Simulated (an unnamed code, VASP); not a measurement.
**One calculation of CsSnI3, two programs**

```xyz
5
Lattice="6.2057 0.0000 0.0000 0.0000 6.2057 0.0000 0.0000 0.0000 6.2057" Properties=species:S:1:pos:R:3 pbc="T T T"
Cs    0.0000    0.0000   -0.2000
Sn    3.1029    3.1029    3.1029
I     0.0000    3.1029    3.1029
I     3.1029    0.0000    3.1029
I     3.1029    3.1029    0.0000
```

Alike in both runs: task single point; functional PBEsol; k mesh 6 × 6 × 6; occupations gaussian, width 0.03 eV; no spin polarisation.

|  | VASP | unnamed code |
| --- | --- | --- |
| version | VASP 6.6.1 | unnamed code |
| potentials or method | VASP PAW PBE potentials, release 64 (Cs_sv, Sn_d, I) | scalar-relativistic, plane waves, PAW |
| plane-wave cutoff (eV) | 520 | 420 |
| valence electrons in the cell | 44 | 74 |

```tsv
	VASP	unnamed code	unnamed code less VASP
gap on the k mesh at the Fermi level (eV)	0.26	0.27	+0.009
least direct gap on the mesh (eV)	0.26	0.27	+0.009
pressure (GPa)	-0.5	-0.5	-0.01
rms of the force components (eV/Å)	0.006	0.006	+0.0003
```

VASP's potentials were made for PBE, not for PBEsol. Atom by atom the forces differ by 0.000 eV/Å (rms over components). With one functional, cell and mesh, what is left measures potentials, basis and numerics. VASP's potentials hold 44 valence electrons a cell and the unnamed code's 74, so a difference there can come from the potentials and not from the codes.

Spin-orbit coupling is off throughout.

Cost of the runs:

|  | VASP | unnamed code |
| --- | --- | --- |
| wall time | not given | 38 s |
| run on | 1 core | 1 thread |
| processor | Intel Xeon 8259CL | Arm Neoverse V2 |
| launch command | `mpirun -np 1 vasp_std > vasp.out` | `dft run input.yaml --threads 1 --pin off --max-ram 2560MiB --backend cpu --events-out ev --progress --plain --runs-dir out` |

Each run was timed once on a shared host, so it is rough. A time includes anything else that the run computed. The unnamed code was a development build.
